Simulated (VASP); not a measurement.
Write the native input for VASP 6.6.1 that does the following.

* Task: single point
* Functional: PBE
* Potentials or basis: VASP PAW PBE potentials, release 64 (Br)
* Cutoff: 520 eV
* k mesh: 15 × 15 × 15
* Occupations: gaussian, width 0.1 eV
* Spin: no spin polarisation
* Dipole correction: no
* Further INCAR settings: ALGO = Normal; EDIFF = 1e-07; NBANDS = 18

The structure of Br lies in POSCAR:

```
Br
1.0
    2.0166060618      1.1642880526      6.2376088027
   -2.0166060618      1.1642880526      6.2376088027
    0.0000000000     -2.3285761053      6.2376088027
Br
3
Direct
    0.0000000000      0.0000000000      0.0000000000
    0.2232161147      0.2232161147      0.2232161147
    0.7767838853      0.7767838853      0.7767838853
```

These files were run (other wordings do the same):

INCAR

```
  PREC = Accurate
  ENCUT = 520
  EDIFF = 1E-7
  ISMEAR = 0
  SIGMA = 0.1
  LREAL = False
  LASPH = True
  NELM = 60
  ALGO = Normal
  ISIF = 2
  LWAVE = False
  LCHARG = False
  GGA = PE
  NBANDS = 18
```

KPOINTS

```
regular mesh
0
Gamma
  15 15 15
```

Potentials or basis: VASP PAW PBE potentials, release 64 (Br).

The run is started by

```sh
$ cat potpaw_PBE.64/Br/POTCAR > POTCAR
$ mpirun -np 1 vasp_std > vasp.out
```

Results of the run:

The pressure is 0.0 GPa, the largest force is 0.007 eV/Å and the band gap on the k mesh is zero (an odd number of electrons rules out a gap without spin polarisation).

Caveat: an odd number of electrons without spin polarisation forces a metal; a magnetic or distorted state may lie lower.

Wall time 34 min on 1 thread of Oxide Virtual Turin-like Processor (shared host), peak memory 0.61 GiB.
